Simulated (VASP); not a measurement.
Wanted: the native input for a VASP 6.6.1 run.

```yaml
Task: single point
Functional: PBE
Potentials_or_basis: VASP PAW PBE potentials, release 64 (Cd, O, Y_sv, N)
Cutoff: 520 eV
k_mesh: 8 × 8 × 4
Occupations: gaussian, width 0.03 eV
Spin: no spin polarisation
Dipole_correction: no
Further_INCAR_settings: ALGO = Normal; EDIFF = 1e-06; NBANDS = 44
```

The structure of YCdNO lies in POSCAR:

```
YCdNO
1.0
    3.4691241551      0.0000000000      0.0000000000
    0.0000000000      3.4691241551      0.0000000000
    0.0000000000      0.0000000000      9.5584013116
Cd O Y N
2 2 2 2
Direct
    0.0000000000      0.0000000000     -0.0040271986
    0.5000000000      0.5000000000      0.2462601874
    0.5000000000      0.5000000000      0.0003850100
    0.0000000000      1.0000000000      0.2418479788
    1.0000000000      1.0000000000      0.4888337508
    0.5000000000      0.5000000000      0.7533992380
    0.5000000000      0.5000000000      0.4986651991
    1.0000000000      1.0000000000      0.7435677897
```

These files were run (other wordings do the same):

INCAR

```
SYSTEM = YCdNO
ALGO = Normal
EDIFF = 1E-6
ENCUT = 520
GGA = PE
GGA_COMPAT = .False.
ISIF = 2
ISMEAR = 0
LASPH = .True.
LCHARG = .False.
LREAL = .False.
LWAVE = .False.
NBANDS = 44
NELM = 120
PREC = Accurate
SIGMA = 0.03
```

KPOINTS

```
k-points
0
Gamma
  8 8 4
  0 0 0
```

Potentials or basis: VASP PAW PBE potentials, release 64 (Cd, O, Y_sv, N).

The run is started by

```console
$ cat potpaw_PBE.64/Cd/POTCAR potpaw_PBE.64/O/POTCAR potpaw_PBE.64/Y_sv/POTCAR potpaw_PBE.64/N/POTCAR > POTCAR
$ mpirun -np 1 vasp_std > vasp.out
```

It gave:

```json
{
 "Pressure": "-2.0 GPa",
 "Largest force": "0.051 eV/Å",
 "Band gap on the k mesh": "0.20 eV (least direct gap 0.21 eV)"
}
```

Caveat: semilocal functionals underestimate gaps, and a narrow one can read as zero.

It took 8.6 min on 1 thread of Intel Xeon 8259CL, on a shared host, peak memory 0.38 GiB.
